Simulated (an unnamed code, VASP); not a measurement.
This is a calculation of Cu for the unnamed code.

Contents of input.yaml:

```yaml
crystal:
  lattice:
    - [0.0, 1.8194705475, 1.8194705475]
    - [1.8194705475, 0.0, 1.8194705475]
    - [1.8194705475, 1.8194705475, 0.0]
  atoms:
    - { symbol: Cu, position: [0.0, 0.0, 0.0] }
hamiltonian:
  xc: r2scan
  pseudopotentials: { kind: paw }
  dispersion: d4
kpoints:
  mp_grid: { grid: [13, 13, 13] }
scf:
  occupations: { method: fermi_dirac, width: 0.05 }
output:
  forces: true
  stress: true
  eigenvalues: true
```

Potentials or basis: unnamed-code PAW.

Launch:

```console
$ dft run input.yaml --threads 2 --pin off --max-ram 5120MiB --backend cpu --events-out ev --progress --plain --runs-dir out
```

Problem. Translate it to VASP 6.6.1. Potentials there: VASP PAW PBE potentials, release 64 (Cu_sv_GW).

Solution. As run (the cutoff follows the program's own potentials):

The input POSCAR:

```
Cu
1.0
    0.0000000000      1.8194705475      1.8194705475
    1.8194705475      0.0000000000      1.8194705475
    1.8194705475      1.8194705475      0.0000000000
Cu
1
Direct
    0.0000000000      0.0000000000      0.0000000000
```

INCAR.step1

```
PREC     = Accurate       # precision mode
ENCUT    = 900            # plane-wave cutoff, eV
ISMEAR   = -1             # smearing method
SIGMA    = 0.05           # smearing width, eV
LREAL    = F              # projectors in reciprocal space
LASPH    = T              # aspherical terms in the spheres
NELM     = 120            # most SCF steps
NBANDS   = 16             # bands
GGA      = PE             # functional
ALGO     = Normal         # electronic algorithm
EDIFF    = 1E-5           # SCF threshold, eV
LWAVE    = T              # write WAVECAR
LCHARG   = F              # write CHGCAR
GGA_COMPAT= F
```

File INCAR.step2:

```
PREC     = Accurate       # precision mode
ENCUT    = 900            # plane-wave cutoff, eV
EDIFF    = 1E-6           # SCF threshold, eV
ISMEAR   = -1             # smearing method
SIGMA    = 0.05           # smearing width, eV
LREAL    = F              # projectors in reciprocal space
LASPH    = T              # aspherical terms in the spheres
NELM     = 120            # most SCF steps
ALGO     = Normal         # electronic algorithm
ISIF     = 2              # what is computed and relaxed
LWAVE    = F              # write WAVECAR
LCHARG   = T              # write CHGCAR
METAGGA  = R2SCAN         # meta-GGA
LMIXTAU  = T            
IVDW     = 13             # dispersion correction
VDW_S6   = 1.0          
VDW_S8   = 0.6018749    
VDW_A1   = 0.51559235   
VDW_A2   = 5.77342911   
LELF     = T              # ELF
LVHAR    = T            
NBANDS   = 16             # bands
ISTART   = 1            
GGA_COMPAT= F
```

Contents of KPOINTS:

```
regular mesh
0
Gamma
  13 13 13
```

Potentials or basis: VASP PAW PBE potentials, release 64 (Cu_sv_GW).

Command:

```bash
$ cat potpaw_PBE.64/Cu_sv_GW/POTCAR > POTCAR
$ cp INCAR.step1 INCAR
$ mpirun -np 1 vasp_std > vasp.out
$ cp INCAR.step2 INCAR
$ mpirun -np 1 vasp_std > vasp.out
```

Both were run:

|  | VASP | unnamed code | unnamed code less VASP |
| --- | --- | --- | --- |
| gap on the k mesh at the Fermi level (eV) | none | none | - |
| pressure (GPa) | -9.5 | -9.6 | -0.17 |

VASP's potentials were made for PBE, not for r2SCAN. A gap of «none» marks a metal or a gap that the smearing closes.

Time and hardware:

- unnamed code: 1.4 s of wall time on 2 threads of an Intel Xeon Platinum 8259CL (Skylake/Cascade Lake), started by `dft run input.yaml --threads 2 --pin off --max-ram 5120MiB --backend cpu --events-out ev --progress --plain --runs-dir out`.

Each run was timed once on a host shared with other jobs, which can slow it. A run may also have computed things that aren't shown. The unnamed code was a development build.
